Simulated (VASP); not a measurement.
# WSe2 in VASP: a series of runs

WSe2 is run at these levels: PBE+D3(BJ); tasks: single point.

Everything below comes from runs of VASP 6.6.1. Logs are shortened: lines on timing, memory, paths and dates and some standing lists are left out, and cuts for length are marked.

## 1. The cell of the first run

The cell holds a slab with vacuum, 3 atoms: a = 3.286 Å, b = 3.286 Å, c = 32.000 Å, α = 90.00°, β = 90.00°, γ = 120.00°.

## 2. Single point, PBE+D3(BJ)

File INCAR:

```
PREC = Accurate
ENCUT = 400
EDIFF = 1E-6
ISMEAR = 0
SIGMA = 0.1
LREAL = F
LASPH = T
NELM = 120
ALGO = Normal
ISIF = 2
LWAVE = F
LCHARG = F
LDIPOL = T
IDIPOL = 3
DIPOL = 0.5 0.5 0.500
GGA = PE
IVDW = 12
NBANDS = 20
GGA_COMPAT = F
NELMDL = -8
```

File KPOINTS:

```
Automatic mesh
0
Gamma
  6 6 1
```

File POSCAR:

```
WSe2
1.0
    3.2856885606      0.0000000000      0.0000000000
   -1.6428442803      2.8454897624      0.0000000000
    0.0000000000      0.0000000000     32.0000000000
W Se
1 2
Direct
    0.0000000000      0.0000000000      0.5000000000
    0.3333333333      0.6666666667      0.5526392644
    0.3333333333      0.6666666667      0.4473607356
```

Potentials or basis: VASP PAW PBE potentials, release 64 (W_sv, Se).

Run with:

```
$ cat potpaw_PBE.64/W_sv/POTCAR potpaw_PBE.64/Se/POTCAR > POTCAR
$ mpirun -np 1 vasp_std > vasp.out
```

OUTCAR:

```text
PREC = Accurate
   ENCUT = 400
   EDIFF = 1E-6
   ISMEAR = 0
   LREAL = F
   LASPH = T
   NELM = 120
   ISIF = 2
   GGA = PE
   IVDW = 12
   NELMDL = -8
 IVDW          = 12

 ion  position               nearest neighbor table
   1  0.000  0.000  0.500-   2 2.54   3 2.54   2 2.54   3 2.54   2 2.54   3 2.54
   2  0.333  0.667  0.553-   1 2.54   1 2.54   1 2.54
   3  0.333  0.667  0.447-   1 2.54   1 2.54   1 2.54

  LATTYP: Found a hexagonal cell.
 ALAT       =     3.2856885606
 C/A-ratio  =     9.7392066868

  Lattice vectors:

 A1 = (   3.2856885606,   0.0000000000,   0.0000000000)
 A2 = (  -1.6428442803,   2.8454897624,   0.0000000000)
 A3 = (   0.0000000000,   0.0000000000,  32.0000000000)

Analysis of symmetry for initial positions (statically):
=====================================================================
 Subroutine PRICEL returns:
 Original cell was already a primitive cell.

 Routine SETGRP: Setting up the symmetry group for a
 hexagonal supercell.

 Subroutine GETGRP returns: Found 12 space group operations
 (whereof 12 operations were pure point group operations)
 out of a pool of 24 trial point group operations.

The static configuration has the point symmetry D_3h.

Analysis of symmetry for dynamics (positions and initial velocities):
=====================================================================
 Subroutine PRICEL returns:
 Original cell was already a primitive cell.

 Routine SETGRP: Setting up the symmetry group for a
 hexagonal supercell.

 Subroutine GETGRP returns: Found 12 space group operations
 (whereof 12 operations were pure point group operations)
 out of a pool of 24 trial point group operations.

The dynamic configuration has the point symmetry D_3h.

 Subroutine INISYM returns: Found 12 space group operations
 (whereof 12 operations are pure point group operations),
 and found     1 'primitive' translations

----------------------------------------------------------------------------------------

                                     Primitive cell

  volume of cell :     299.1806

  direct lattice vectors                    reciprocal lattice vectors
     3.285688561  0.000000000  0.000000000     0.304350209  0.175716675  0.000000000
    -1.642844280  2.845489762  0.000000000     0.000000000  0.351433350  0.000000000
     0.000000000  0.000000000 32.000000000     0.000000000  0.000000000  0.031250000

  length of vectors
     3.285688561  3.285688561 32.000000000     0.351433350  0.351433350  0.031250000

  position of ions in fractional coordinates (direct lattice)
     0.000000000  0.000000000  0.500000000
     0.333333333  0.666666667  0.552639264
     0.333333333  0.666666667  0.447360736

  ion indices of the primitive-cell ions
   primitive index   ion index
                 1           1
                 2           2
                 3           3

----------------------------------------------------------------------------------------

 KPOINTS: Automatic mesh

Automatic generation of k-mesh.
 Grid dimensions read from file:
 generate k-points for:    6    6    1

 Generating k-lattice:

  Cartesian coordinates                     Fractional coordinates (reciprocal lattice)
     0.050725035  0.029286113  0.000000000     0.166666667 -0.000000000  0.000000000
     0.000000000  0.058572225  0.000000000     0.000000000  0.166666667  0.000000000
     0.000000000  0.000000000  0.031250000     0.000000000  0.000000000  1.000000000

  Length of vectors
     0.058572225  0.058572225  0.031250000

  Shift w.r.t. Gamma in fractional coordinates (k-lattice)
     0.000000000  0.000000000  0.000000000

 Subroutine IBZKPT returns following result:
 ===========================================

 Found      7 irreducible k-points:

 Following reciprocal coordinates:
            Coordinates               Weight
  0.000000  0.000000  0.000000      1.000000
  0.166667  0.000000  0.000000      6.000000
  0.333333  0.000000  0.000000      6.000000
  0.500000  0.000000  0.000000      3.000000
  0.166667  0.166667  0.000000      6.000000
  0.333333  0.166667  0.000000     12.000000
  0.333333  0.333333  0.000000      2.000000
   k-points           NKPTS =      7   k-points in BZ     NKDIM =      7   number of bands    NBANDS=     20
   number of dos      NEDOS =    301   number of ions     NIONS =      3
   total plane-waves  NPLWV = 120960
   dimension x,y,z NGX =    24 NGY =   24 NGZ =  210
   dimension x,y,z NGXF=    48 NGYF=   48 NGZF=  420
   ions per type =               1   2
   NGX,Y,Z   is equivalent  to a cutoff of  12.14, 12.14, 10.91 a.u.
   NGXF,Y,Z  is equivalent  to a cutoff of  24.29, 24.29, 21.82 a.u.
 SYSTEM =  unknown system
   PREC   = accura    normal or accurate (medium, high low for compatibility)
   ISTART =      0    job   : 0-new  1-cont  2-samecut
   ICHARG =      2    charge: 1-file 2-atom 10-const
   ISPIN  =      1    spin polarized calculation?
   LNONCOLLINEAR =      F non collinear calculations
   LSORBIT =      F    spin-orbit coupling
   LASPH  =      T    aspherical Exc in radial PAW
   ENCUT  =  400.0 eV  29.40 Ry    5.42 a.u.   5.36  5.36 52.18*2*pi/ulx,y,z
   NELM   =    120;   NELMIN=  2; NELMDL= -8     # of ELM steps
   EDIFF  = 0.1E-05   stopping-criterion for ELM
   LREAL  =      F    real-space projection
   EDIFFG = 0.1E-04   stopping-criterion for IOM
   NSW    =      0    number of steps for IOM
   IBRION =     -1    ionic relax: 0-MD 1-quasi-New 2-CG
   NFREE  =      0    steps in history (QN), initial steepest desc. (CG)
   ISIF   =      2    stress and relaxation
   ISYM   =      2    0-nonsym 1-usesym 2-fastsym
   POTIM  = 0.5000    time-step for ionic-motion
   TEBEG  =    0.0;   TEEND  =   0.0 temperature during run
   PSTRESS=    0.0 pullay stress
   NELECT =      26.0000    total number of electrons
   NUPDOWN=      -1.0000    fix difference up-down
   EMIN   =  10.00;   EMAX   =-10.00  energy-range for DOS
   EFERMI =   0.00;   METHOD = LEGACY
   ISMEAR =     0;   SIGMA  =   0.10  broadening in eV -4-tet -1-fermi 0-gaus
   EFERMI_NEDOS =   21; number of points for ismear=-14 and -15
   IALGO  =     38    algorithm
   IMIX   =      4    mixing-type and parameters
     AMIX     =   0.40;   BMIX     =  1.00
     AMIX_MAG =   1.60;   BMIX_MAG =  1.00
  volume/ion in A,a.u.               =      99.73       672.99
  Fermi-wavevector in a.u.,A,eV,Ry     =   0.725139  1.370315  7.154312  0.525827
  Thomas-Fermi vector in A             =   1.815786
   LORBIT       =      0    0 simple, 1 ext, 2 COOP (PROOUT), +10 PAW based schemes
   GGA     = PE    functional components
   LHFCALC =     F    Hartree Fock is set to
   AEXX    =    0.0000 exact exchange contribution
   IVDW    =    12    specifies the selected vdW correction
   LEPSILON=     F    determine dielectric tensor
   LRPA    =     F    only Hartree local field effects (RPA)
 non-spin polarized calculation
 Gauss-broadening in eV      SIGMA  =   0.10
  energy-cutoff  :      400.00
  volume of cell :      299.18
 maximum number of plane-waves:      5493
 NGX is ok and might be reduce to    24
   NGX = 11   NGY = 11   NGZ =105

 dipolmoment           0.000000      0.000000      0.000000 electrons x Angstroem

 number of electron      25.9999994 magnetization

 dipolmoment           0.000000      0.000000     -0.000000 electrons x Angstroem

 Free energy of the ion-electron system (eV)
  ---------------------------------------------------
  ext. energy  EPLUGINS =         0.00000000
  ---------------------------------------------------
  free energy    TOTEN  =       -21.60849621 eV

  energy without entropy =      -21.60849621  energy(sigma->0) =      -21.60849621

 E-fermi :  -2.1341     XC(G=0):  -2.5452

 val. band max:       -2.8168966010   @ k =   0.3333   0.3333   0.0000
 cond. band min:      -1.1628851602   @ k =   0.1667   0.1667   0.0000
 fundamental gap:      1.6540114408
 Fermi energy:        -2.1340892774

 k-point     1 :       0.0000    0.0000    0.0000
  band No.  band energies     occupation
      1     -76.8570      2.00000
      2     -41.1034      2.00000
      3     -40.9668      2.00000
      4     -40.9668      2.00000
      5     -17.6279      2.00000
      6     -16.3846      2.00000
      7      -9.0606      2.00000
      8      -5.1171      2.00000
      9      -5.1171      2.00000
     10      -5.0771      2.00000
     11      -3.9871      2.00000
     12      -3.9871      2.00000
     13      -3.2402      2.00000
     14       0.1740      0.00000
     15       0.1740      0.00000
     16       0.3323      0.00000
     17       0.3324      0.00000
     18       1.4457      0.00000
     19       1.8613      0.00000
     20       2.2379      0.00000

 k-point     2 :       0.1667    0.0000    0.0000
  band No.  band energies     occupation
      1     -76.8544      2.00000
      2     -41.0922      2.00000
      3     -41.0260      2.00000
      4     -40.9807      2.00000
      5     -17.2210      2.00000
      6     -16.1774      2.00000
      7      -8.5476      2.00000
      8      -6.2028      2.00000
      9      -5.8012      2.00000
     10      -4.7323      2.00000
     11      -4.5847      2.00000
     12      -4.1526      2.00000
     13      -3.4218      2.00000
     14      -0.7355      0.00000
     15      -0.2656      0.00000
     16      -0.1123      0.00000
     17       0.7573      0.00000
     18       2.2214      0.00000
     19       2.3960      0.00000
     20       2.7930      0.00000

 k-point     3 :       0.3333    0.0000    0.0000
  band No.  band energies     occupation
      1     -76.8492      2.00000
      2     -41.1423      2.00000
      3     -41.0696      2.00000
      4     -41.0084      2.00000
      5     -16.2429      2.00000
      6     -15.6920      2.00000
      7      -8.2902      2.00000
      8      -7.2585      2.00000
      9      -7.2028      2.00000
     10      -5.4399      2.00000
     11      -4.8226      2.00000
     12      -4.0767      2.00000
     13      -3.9854      2.00000
     14      -0.6888      0.00000
     15      -0.4925      0.00000
     16       0.4183      0.00000
     17       1.4212      0.00000
     18       3.1232      0.00000
     19       3.7241      0.00000
     20       3.7358      0.00000

 k-point     4 :       0.5000    0.0000    0.0000
  band No.  band energies     occupation
      1     -76.8466      2.00000
      2     -41.1996      2.00000
      3     -41.0583      2.00000
      4     -41.0222      2.00000
      5     -15.6071      2.00000
      6     -15.3973      2.00000
      7      -9.1958      2.00000
      8      -7.9776      2.00000
      9      -7.0177      2.00000
     10      -5.7794      2.00000
     11      -5.0216      2.00000
     12      -3.8357      2.00000
     13      -3.6902      2.00000
     14      -0.3423      0.00000
     15      -0.0161      0.00000
     16       0.8960      0.00000
     17       1.5979      0.00000
     18       1.6053      0.00000
     19       4.2398      0.00000
     20       4.2476      0.00000

 k-point     5 :       0.1667    0.1667    0.0000
  band No.  band energies     occupation
      1     -76.8505      2.00000
      2     -41.1026      2.00000
      3     -41.0753      2.00000
      4     -41.0126      2.00000
      5     -16.5193      2.00000
      6     -15.8235      2.00000
      7      -7.8043      2.00000
      8      -7.3310      2.00000
      9      -6.5265      2.00000
     10      -6.0021      2.00000
     11      -4.8085      2.00000
     12      -4.1510      2.00000
     13      -3.6157      2.00000
     14      -1.1629      0.00000
     15      -0.3426      0.00000
     16      -0.2238      0.00000
     17       1.4095      0.00000
     18       3.1827      0.00000
     19       3.3904      0.00000
     20       3.8214      0.00000

 k-point     6 :       0.3333    0.1667    0.0000
  band No.  band energies     occupation
      1     -76.8466      2.00000
      2     -41.1705      2.00000
      3     -41.0583      2.00000
      4     -41.0521      2.00000
      5     -15.6377      2.00000
      6     -15.3926      2.00000
      7      -8.6172      2.00000
      8      -7.8350      2.00000
      9      -6.9173      2.00000
     10      -6.1481      2.00000
     11      -5.4994      2.00000
     12      -4.8491      2.00000
     13      -3.3339      2.00000
     14      -0.6368      0.00000
     15       0.0250      0.00000
     16       0.3785      0.00000
     17       1.5764      0.00000
     18       2.7735      0.00000
     19       4.6518      0.00000
     20       4.9103      0.00000

 k-point     7 :       0.3333    0.3333    0.0000
  band No.  band energies     occupation
      1     -76.8453      2.00000
      2     -41.1411      2.00000
      3     -41.1177      2.00000
      4     -41.0527      2.00000
      5     -15.3078      2.00000
      6     -15.2188      2.00000
      7      -8.2229      2.00000
      8      -8.1042      2.00000
      9      -7.2066      2.00000
     10      -6.5578      2.00000
     11      -6.1517      2.00000
     12      -5.2120      2.00000
     13      -2.8169      2.00000
     14      -1.1499      0.00000
     15      -0.0405      0.00000
     16       0.7088      0.00000
     17       2.1812      0.00000
     18       2.9313      0.00000
     19       3.6597      0.00000
     20       5.8201      0.00000

------------------------ aborting loop because EDIFF is reached ----------------------------------------

 vacuum level on the upper side and lower side of the slab       (xc-potential included)        -0.006        -0.006

 Edisp (eV)   -1.01159

 E8    (eV) :    -0.4806

  FORCE on cell =-STRESS in cart. coord.  units (eV):
  Direction    XX          YY          ZZ          XY          YZ          ZX
  --------------------------------------------------------------------------------------
  -------------------------------------------------------------------------------------
  Total       0.09068     0.09068     0.15287     0.00000     0.00000     0.00000
  in kB       0.48559     0.48559     0.81863     0.00000     0.00000     0.00000
  external pressure =        0.60 kB  Pullay stress =        0.00 kB

 VOLUME and BASIS-vectors are now :
 -----------------------------------------------------------------------------
  energy-cutoff  :      400.00
  volume of cell :      299.18
      direct lattice vectors                 reciprocal lattice vectors
     3.285688561  0.000000000  0.000000000     0.304350209  0.175716675  0.000000000
    -1.642844280  2.845489762  0.000000000     0.000000000  0.351433350  0.000000000
     0.000000000  0.000000000 32.000000000     0.000000000  0.000000000  0.031250000

 POSITION                                       TOTAL-FORCE (eV/Angst)
 -----------------------------------------------------------------------------------
      0.00000      0.00000     16.00000         0.000000     -0.000000      0.000000
     -0.00000      1.89699     17.68446         0.000000      0.000000      0.052936
     -0.00000      1.89699     14.31554        -0.000000      0.000000     -0.052936
 -----------------------------------------------------------------------------------
    total drift:                                0.000000     -0.000000     -0.000000

  FREE ENERGIE OF THE ION-ELECTRON SYSTEM (eV)
  ---------------------------------------------------
  free  energy   TOTEN  =       -22.6200878269 eV

  energy  without entropy=      -22.6200878269  energy(sigma->0) =      -22.62008783

 vacuum level on the upper side and lower side of the slab         2.235         2.235
```

Wall time 60 s (1 thread of Intel Xeon Platinum 8559C (Emerald Rapids), shared host); peak memory 0.34 GiB.

Results:

| Quantity | Value |
| --- | --- |
| Free energy | -22.6201 eV |
| Largest force | 0.053 eV/Å |
| Band gap on the k mesh | 1.65 eV, indirect (least direct gap 1.67 eV) |
| Dispersion energy per atom | -0.337 eV |

Forces on the atoms (eV/Å):
```
W    0.000  0.000  0.000
Se   0.000  0.000  0.053
Se   0.000  0.000 -0.053
```

Levels at points of the mesh, in eV from the valence-band top:
```
           k point  band 10  band 11  band 12  band 13  band 14  band 15  band 16  band 17
(0.00, 0.00, 0.00)    -2.26    -1.17    -1.17    -0.42     2.99     2.99     3.15     3.15
(0.50, 0.00, 0.00)    -2.96    -2.20    -1.02    -0.87     2.47     2.80     3.71     4.41
```

Caveat: spin-orbit coupling is left out, which moves the levels of the heavy elements.

## 3. Single point, PBE+D3(BJ)

File INCAR:

```
PREC = Accurate
ENCUT = 400
EDIFF = 1E-6
ISMEAR = 0
SIGMA = 0.02
LREAL = False
LASPH = True
NELM = 120
ALGO = Normal
ISIF = 2
LWAVE = False
LCHARG = False
LDIPOL = True
IDIPOL = 3
DIPOL = 0.5 0.5 0.500
GGA = PE
IVDW = 12
NBANDS = 20
GGA_COMPAT = False
NELMDL = -8
```

File KPOINTS:

```
Automatic mesh
0
Gamma
  12 12 1
```

POSCAR is that of step 2.

Potentials or basis: VASP PAW PBE potentials, release 64 (W_sv, Se).

Run with:

```
$ cat potpaw_PBE.64/W_sv/POTCAR potpaw_PBE.64/Se/POTCAR > POTCAR
$ mpirun -np 1 vasp_std > vasp.out
```

Run time: 1.8 min. Hardware: 1 thread of Intel Xeon Platinum 8559C (Emerald Rapids), shared host; peak memory 0.36 GiB.

It converged, with:

```yaml
Free_energy: -22.6227 eV
Largest_force: 0.050 eV/Å
Band_gap_on_the_k_mesh: 1.65 eV, indirect (least direct gap 1.67 eV)
Dispersion_energy_per_atom: -0.337 eV
```

Forces in eV/Å, atoms in the order of the input:
```
W    0.000  0.000  0.000
Se   0.000  0.000  0.050
Se   0.000  0.000 -0.050
```

Levels at points of the mesh, in eV from the valence-band top:
```csv
k point,band 10,band 11,band 12,band 13,band 14,band 15,band 16,band 17
"(0.00, 0.00, 0.00)",-2.26,-1.17,-1.17,-0.42,2.99,2.99,3.15,3.15
"(0.50, 0.00, 0.00)",-2.96,-2.20,-1.02,-0.87,2.47,2.80,3.71,4.42
```

Caveat: spin-orbit coupling is left out, which moves the levels of the heavy elements.
